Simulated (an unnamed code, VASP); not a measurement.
One calculation of Zr5Al4, two programs

```
Zr Al
1.0
     8.37968    0.00000    0.00000
    -4.18984    7.25702    0.00000
     0.00000    0.00000    5.72631
Zr Al
10 8
Direct
  0.29205 0.29205 0.75000
  0.00000 0.70795 0.75000
  0.00000 0.29205 0.25000
  0.70795 0.00000 0.75000
  0.33333 0.66667 0.50000
  0.70795 0.70795 0.25000
  0.29205 0.00000 0.25000
  0.66667 0.33333 0.50000
  0.66667 0.33333 0.00000
  0.33333 0.66667 0.00000
  0.00000 0.63167 0.25000
  0.36833 0.36833 0.25000
  0.63167 0.00000 0.25000
  0.00000 0.00000 0.00000
  0.36833 0.00000 0.75000
  0.63167 0.63167 0.75000
  0.00000 0.00000 0.50000
  0.00000 0.36833 0.75000
```

Alike in both runs: functional PBEsol; k mesh 6 × 6 × 6; occupations gaussian, width 0.1 eV; no spin polarisation.

The unnamed code relaxed the structure, and its values are those at the end. VASP's run is a single point on that final structure, the one shown.

|  | VASP | unnamed code |
| --- | --- | --- |
| version | VASP 6.6.1 | unnamed code |
| potentials or method | VASP PAW PBE potentials, release 64 (Zr_sv, Al) | scalar-relativistic, plane waves, PAW |
| plane-wave cutoff (eV) | 520 | 420 |
| valence electrons in the cell | 144 | 144 |

```tsv
	VASP	unnamed code	unnamed code less VASP
gap on the k mesh at the Fermi level (eV)	none	none	-
pressure (GPa)	0.1	0.0	-0.12
```

VASP's potentials were made for PBE, not for PBEsol. A gap of «none» marks a metal or a gap that the smearing closes.

Cost of the runs:

- unnamed code: 181 s of wall time on 8 threads of an AMD EPYC (Zen 3), started by `dft run input.yaml --threads 8 --pin off --max-ram 22528MiB --backend cpu --events-out ev --progress --plain --runs-dir out`.

Each run was timed once on a shared host, so it is rough. The unnamed code's time covers its whole relaxation, of 6 steps. The unnamed code was a development build. These times show the scale of the cost.
